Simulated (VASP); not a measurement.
Runs of VASP 6.6.1 on MgSe. The structure is that of space group Fm-3m (No. 225), or close to it. The cells are those of the table. 

```csv
level,potentials or basis,spin,cell,k mesh,cutoff (eV),smearing,grid for exact exchange (PRECFOCK),share of exact exchange,screening parameter,gap on the mesh (eV),pressure (GPa)
BLYP,"VASP PAW PBE potentials, release 64 (Se, Mg)","non-collinear, zero start, SOC","a = 3.854 Å, angles 60.0°, 2 atoms",8 × 8 × 8,600,gaussian 0.1 eV,-,-,-,-,4.5
r2SCAN+D3(BJ),"VASP PAW PBE potentials, release 64 (Se, Mg)",off,"a = 3.749 Å, angles 60.0°, 2 atoms",8 × 8 × 8,660,gaussian 0.01 eV,-,-,-,2.60,5.6
HSE06+D3(BJ),"VASP PAW PBE potentials, release 64 (Se, Mg)",off,"a = 3.854 Å, angles 60.0°, 2 atoms",4 × 4 × 4,520,methfessel-paxton 0.05 eV,Normal,0.25,0.2079 1/Å,2.64,-2.9
r2SCAN,"VASP PAW PBE potentials, release 64 (Se, Mg)",off,"a = 3.854 Å, angles 60.0°, 2 atoms",8 × 8 × 8,660,fermi-dirac 0.05 eV,-,-,-,2.46,0.5
LDA,"VASP PAW LDA potentials, release 64 (Se, Mg)",off,"a = 3.854 Å, angles 60.0°, 2 atoms",8 × 8 × 8,600,fermi-dirac 0.05 eV,-,-,-,1.65,-2.4
LDA,"VASP PAW LDA potentials, release 64 (Se, Mg)",off,"a = 3.905 Å, angles 60.0°, 2 atoms",8 × 8 × 8,600,fermi-dirac 0.05 eV,-,-,-,(a),-4.6
LDA,"VASP PAW LDA potentials, release 64 (Se, Mg)",off,"a = 3.930 Å, angles 60.0°, 2 atoms",8 × 8 × 8,600,fermi-dirac 0.05 eV,-,-,-,(d),(b)
LDA,"VASP PAW LDA potentials, release 64 (Se, Mg)",off,"a = 3.802 Å, angles 60.0°, 2 atoms",8 × 8 × 8,600,fermi-dirac 0.05 eV,-,-,-,1.72,0.3
LDA,"VASP PAW LDA potentials, release 64 (Se, Mg)",off,"a = 3.880 Å, angles 60.0°, 2 atoms",8 × 8 × 8,600,fermi-dirac 0.05 eV,-,-,-,1.62,-3.6
LDA,"VASP PAW LDA potentials, release 64 (Se, Mg)",off,"a = 3.776 Å, angles 60.0°, 2 atoms",8 × 8 × 8,600,fermi-dirac 0.05 eV,-,-,-,1.75,1.8
LDA,"VASP PAW LDA potentials, release 64 (Se, Mg)",off,"a = 3.829 Å, angles 60.0°, 2 atoms",8 × 8 × 8,600,fermi-dirac 0.05 eV,-,-,-,1.68,(c)
```

Alike in all rows: task single point.

Task: Fill in the values left out.

Result: (a) 1.58; (b) -5.5; (c) -1.2; (d) 1.55.

Caveats: some runs use coarse meshes; the PAW data sets were made with another functional, which shifts forces and pressure a little (at least some runs); the cell stands under tension (at least some runs); the cell stands under pressure (at least some runs); three body term missing (at least some runs).

A k mesh can miss the band edges, and rows without SOC leave out spin-orbit coupling on Se.

Wall time of the runs with 2 atoms in the input: LDA single point (7 runs), 7.5 to 9.9 s each; r2SCAN single point, 48 s; r2SCAN+D3(BJ) single point, 50 s; BLYP single point with spin-orbit coupling, 56 s; HSE06+D3(BJ) single point, 2 min. They ran on one MPI rank of Intel Xeon Platinum 8259CL (Skylake/Cascade Lake) or Intel Xeon Platinum 8488C (Sapphire Rapids). Launch command of the longest: `mpirun -np 1 vasp_std > vasp.out`. This isn't a like-for-like benchmark. The hosts were shared with other jobs.
